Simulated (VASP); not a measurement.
Wanted: the native input for a VASP 6.6.1 run.

```yaml
Task: single point
Functional: PBEsol
Potentials_or_basis: VASP PAW PBE potentials, release 64 (W_sv, S)
Cutoff: 500 eV
k_mesh: 6 × 6 × 1
Occupations: gaussian, width 0.01 eV
Spin: no spin polarisation
Dipole_correction: no
Further_INCAR_settings: ALGO = Normal; EDIFF = 1e-06; NBANDS = 35
```

The structure of WS2 lies in POSCAR:

```
WS2
1.0
    3.1832085602      0.0000000000      0.0000000000
   -1.5916042801      2.7567394786      0.0000000000
    0.0000000000      0.0000000000     23.6687632500
W S
2 4
Direct
    0.6666666667      0.3333333333      0.3626824600
    0.3333333333      0.6666666667      0.6373175400
    0.6666666667      0.3333333333      0.7031838900
    0.3333333333      0.6666666667      0.4285581700
    0.6666666667      0.3333333333      0.5714418300
    0.3333333333      0.6666666667      0.2968161100
```

These files were run (other wordings do the same):

INCAR

```
  PREC = Accurate
  ENCUT = 500
  EDIFF = 1E-6
  ISMEAR = 0
  SIGMA = 0.01
  LREAL = False
  LASPH = True
  NELM = 120
  ALGO = Normal
  ISIF = 2
  LWAVE = False
  LCHARG = False
  GGA = PS
  NBANDS = 35
  GGA_COMPAT = False
```

KPOINTS

```
Automatic mesh
0
Gamma
  6 6 1
```

Potentials or basis: VASP PAW PBE potentials, release 64 (W_sv, S).

Command:

```sh
$ cat potpaw_PBE.64/W_sv/POTCAR potpaw_PBE.64/S/POTCAR > POTCAR
$ mpirun -np 1 vasp_std > vasp.out
```

Results of the run:

The largest force is 0.089 eV/Å and the band gap on the k mesh is 1.46 eV (least direct gap 1.76 eV).

Caveat: there is no dipole correction, which matters where the two faces differ; the PAW data sets were made with another functional, which shifts forces and pressure a little; spin-orbit coupling is left out, which moves the levels of the heavy elements.

Wall time 65 s on 1 thread of Intel(R) Xeon(R) Processor (Emerald Rapids), with other jobs on the host, peak memory 0.31 GiB.
